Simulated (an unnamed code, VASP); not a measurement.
One calculation of AlIn5N6, two programs

Contents of INCAR:

```
  PREC = Accurate
  ENCUT = 600
  EDIFF = 1E-6
  ISMEAR = 0
  SIGMA = 0.1
  LREAL = False
  LASPH = True
  NELM = 200
  ALGO = Normal
  ISIF = 2
  LWAVE = False
  LCHARG = False
  ISPIN = 2
  MAGMOM = 0 0 0 0 0 0 1 1 1 1 1 1
  LORBIT = 11
  GGA = PE
  NBANDS = 65
  GGA_COMPAT = False
```

Contents of KPOINTS:

```
Automatic mesh
0
Gamma
  6 6 1
```

File POSCAR:

```
AlIn5N6
1.0
    3.6414908500      0.0000000000      0.0000000000
   -1.8207454200      3.1536235800      0.0000000000
    0.0000000000      0.0000000000     17.8395889700
Al In N
1 5 6
Direct
    0.0000000000      0.0000000000      0.0000000000
    0.6666666700      0.3333333300      0.6666666700
    0.0000000000      0.0000000000      0.5000000000
    0.3333333300      0.6666666700      0.3333333300
    0.6666666700      0.3333333300      0.1666666700
    0.3333333300      0.6666666700      0.8333333300
    0.0000000000      0.0000000000      0.7500000000
    0.3333333300      0.6666666700      0.5833333300
    0.6666666700      0.3333333300      0.4166666700
    0.0000000000      0.0000000000      0.2500000000
    0.3333333300      0.6666666700      0.0833333300
    0.6666666700      0.3333333300      0.9166666700
```

Input for the unnamed code:

```yaml
crystal:
  lattice:
    - [3.64149085, 0.0, 0.0]
    - [-1.82074542, 3.15362358, 0.0]
    - [0.0, 0.0, 17.83958897]
  atoms:
    - { symbol: Al, position: [0.0, 0.0, 0.0] }
    - { symbol: In, position: [0.66666667, 0.33333333, 0.66666667] }
    - { symbol: In, position: [0.0, 0.0, 0.5] }
    - { symbol: In, position: [0.33333333, 0.66666667, 0.33333333] }
    - { symbol: In, position: [0.66666667, 0.33333333, 0.16666667] }
    - { symbol: In, position: [0.33333333, 0.66666667, 0.83333333] }
    - { symbol: "N", position: [0.0, 0.0, 0.75], spin: 1.0 }
    - { symbol: "N", position: [0.33333333, 0.66666667, 0.58333333], spin: 1.0 }
    - { symbol: "N", position: [0.66666667, 0.33333333, 0.41666667], spin: 1.0 }
    - { symbol: "N", position: [0.0, 0.0, 0.25], spin: 1.0 }
    - { symbol: "N", position: [0.33333333, 0.66666667, 0.08333333], spin: 1.0 }
    - { symbol: "N", position: [0.66666667, 0.33333333, 0.91666667], spin: 1.0 }
basis:
  ecutwfc: 420
kpoints:
  mp_grid: { grid: [6, 6, 1] }
hamiltonian:
  xc: pbe
scf:
  occupations: { method: gaussian, width: 0.1 }
  lower_state_search: "off"
output:
  forces: true
  stress: true
  eigenvalues: true
  populations: true
magnetization:
  spin_polarized: true
```

Alike in both runs: task single point; functional PBE; k mesh 6 × 6 × 1; occupations gaussian, width 0.1 eV; collinear spin.

|  | VASP | unnamed code |
| --- | --- | --- |
| version | VASP 6.6.1 | unnamed code |
| potentials or method | VASP PAW PBE potentials, release 64 (Al, In_d, N) | scalar-relativistic, plane waves, PAW |
| plane-wave cutoff (eV) | 600 | 420 |
| valence electrons in the cell | 98 | 98 |

VASP gave:

```
gap on the k mesh at the Fermi level (eV) : none
pressure (GPa)                            : -24.2
rms of the force components (eV/Å)        : 0.205
net moment per atom (μB)                  : 0.00
```

Estimate the unnamed code's values.

gap on the k mesh at the Fermi level (eV): none; pressure (GPa): -24.2; rms of the force components (eV/Å): 0.203; net moment per atom (μB): 0.00.

Atom by atom the forces differ by 0.002 eV/Å (rms over components). A gap of «none» marks a metal or a gap that the smearing closes. The unnamed code's warnings: seeded moment not kept.

Run times:

|  | unnamed code | VASP |
| --- | --- | --- |
| wall time | 25 s | not given |
| run on | 1 thread | 1 core |
| processor | Arm Neoverse V1 | virtual AMD Turin |
| launch command | `dft run input.yaml --threads 1 --pin off --max-ram 2560MiB --backend cpu --events-out ev --progress --plain --runs-dir out` | `mpirun -np 1 vasp_std > vasp.out` |

Each run was timed once on a shared host, so it is rough. A time includes anything else that the run computed. The unnamed code was a development build.
